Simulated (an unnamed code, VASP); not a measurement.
## Two plane-wave programs on SiPO4

INCAR

```
PREC     = Accurate       # precision mode
ENCUT    = 600            # plane-wave cutoff, eV
EDIFF    = 1E-6           # SCF threshold, eV
ISMEAR   = -4             # smearing method
SIGMA    = 0.1            # smearing width, eV
LREAL    = F              # projectors in reciprocal space
LASPH    = T              # aspherical terms in the spheres
NELM     = 120            # most SCF steps
ALGO     = Normal         # electronic algorithm
ISIF     = 2              # what is computed and relaxed
LWAVE    = F              # write WAVECAR
LCHARG   = F              # write CHGCAR
GGA      = PE             # functional
NBANDS   = 26             # bands
GGA_COMPAT= F
```

File KPOINTS:

```
regular mesh
0
Gamma
  5 5 5
```

POSCAR

```
SiPO4
1.0
    0.0000000000      4.6405340000      0.0000000000
    4.6405340000      0.0000000000      0.0000000000
    2.3202670000      2.3202670000     -3.5564570000
P Si O
1 1 4
Direct
    0.0000000000      0.0000000000      0.0000000000
    0.7500000000      0.2500000000      0.5000000000
    0.3910000000      0.2690000000      0.7380000000
    0.7310000000      0.1290000000      0.2620000000
    0.8710000000      0.9930000000      0.7380000000
    0.0070000000      0.6090000000      0.2620000000
```

Input for the unnamed code:

```yaml
crystal:
  lattice:
    - [0.0, 4.640534, 0.0]
    - [4.640534, 0.0, 0.0]
    - [2.320267, 2.320267, -3.556457]
  atoms:
    - { symbol: P, position: [0.0, 0.0, 0.0] }
    - { symbol: Si, position: [0.75, 0.25, 0.5] }
    - { symbol: O, position: [0.391, 0.269, 0.738] }
    - { symbol: O, position: [0.731, 0.129, 0.262] }
    - { symbol: O, position: [0.871, 0.993, 0.738] }
    - { symbol: O, position: [0.007, 0.609, 0.262] }
  symmetry: { tolerance: 0.0003 }
kpoints:
  mp_grid: { grid: [5, 5, 5], shift: [0, 0, 0] }
magnetization:
  spin_polarized: false
scf:
  occupations: { method: tetrahedron_uncorrected }
hamiltonian:
  pseudopotentials: { kind: paw }
  xc: pbe
basis:
  ecutwfc: 420
output:
  forces: true
  stress: true
  eigenvalues: true
```

Alike in both runs: task single point; functional PBE; k mesh 5 × 5 × 5; no spin polarisation.

```csv
,VASP,unnamed code
version,VASP 6.6.1,unnamed code
potentials or method,"VASP PAW PBE potentials, release 64 (P, Si, O), cutoff 600 eV",PAW plane waves
occupations,tetrahedron,tetrahedron-uncorrected
valence electrons in the cell,33,33
```

The unnamed code gave:

* gap on the k mesh at the Fermi level (eV): none
* rms of the force components (eV/Å): 2.089

Question: What did VASP give for the same quantities?

Answer: gap on the k mesh at the Fermi level (eV): none; rms of the force components (eV/Å): 2.124.

Atom by atom the forces differ by 0.045 eV/Å (rms over components). A gap of «none» marks a metal or a gap that the smearing closes. The unnamed code's warnings: band table not solved further.

Time and hardware:

|  | unnamed code | VASP |
| --- | --- | --- |
| wall time | 6.6 s | not given |
| run on | 1 thread | 1 core |
| processor | Intel Xeon Platinum 8259CL (Skylake/Cascade Lake) | Intel Xeon 6975P-C (Granite Rapids) |
| launch command | `dft run input.yaml --threads 1 --pin off --max-ram 2560MiB --backend cpu --events-out ev --progress --plain --runs-dir out` | `mpirun -np 1 vasp_std > vasp.out` |

Each time is that of a single run on a host shared with other jobs, which can slow it. A run may also have computed things that aren't shown. The unnamed code was a development build. These times show the scale of the cost.
